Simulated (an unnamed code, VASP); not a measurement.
**Ga3SbN2: VASP beside the unnamed code**

```
Ga Sb N
1.0
     5.80026    0.00000    0.00000
    -2.90013    5.02317    0.00000
     0.00000    0.00000    7.57849
Ga Sb N
3 1 2
Cartesian
  2.9001 0.0000 2.0285
  -1.4501 2.5116 2.0285
  1.4501 2.5116 2.0285
  0.0000 0.0000 4.5448
  0.0000 3.3488 0.0691
  2.9001 1.6744 0.0691
```

Alike in both runs: task relaxation of cell and atoms; functional PBE; k mesh 3 × 3 × 2; occupations gaussian, width 0.1 eV; no spin polarisation.

```csv
,VASP,unnamed code
version,VASP 6.6.1,unnamed code
potentials or method,"VASP PAW PBE potentials, release 64 (Ga_d, Sb, N), cutoff 600 eV","scalar-relativistic, plane waves, PAW"
valence electrons in the cell,54,64
```

```csv
,VASP,unnamed code,unnamed code less VASP
relaxed volume (Å³/atom),16.06,36.64,+20.579
relaxed length of the cell vector where the two differ most in proportion (Å),3.142,6.916,+3.7735
```

One of these differences is far larger than is usual between the two programs; its cause wasn't traced. VASP's potentials hold 54 valence electrons a cell and the unnamed code's 64, so a difference there can come from the potentials and not from the codes.

The k mesh is coarse, so the values compare programs but aren't converged. Neither program's run includes spin-orbit coupling. Noted on VASP's run: the volume moved by over 15 %.

Cost of the runs:

|  | VASP | unnamed code |
| --- | --- | --- |
| wall time | not given | 212 s |
| run on | 1 core | 1 thread |
| processor | Intel Xeon Platinum 8488C (Sapphire Rapids) | AMD EPYC (Zen 3) |
| launch command | `mpirun -np 1 vasp_std > vasp.out` | `dft run input.yaml --threads 1 --pin off --max-ram 2560MiB --backend cpu --events-out ev --progress --plain --runs-dir out` |

Each time is that of a single run on a shared host, so it is rough. The unnamed code's time covers its whole relaxation, of 17 steps. The unnamed code was a development build.
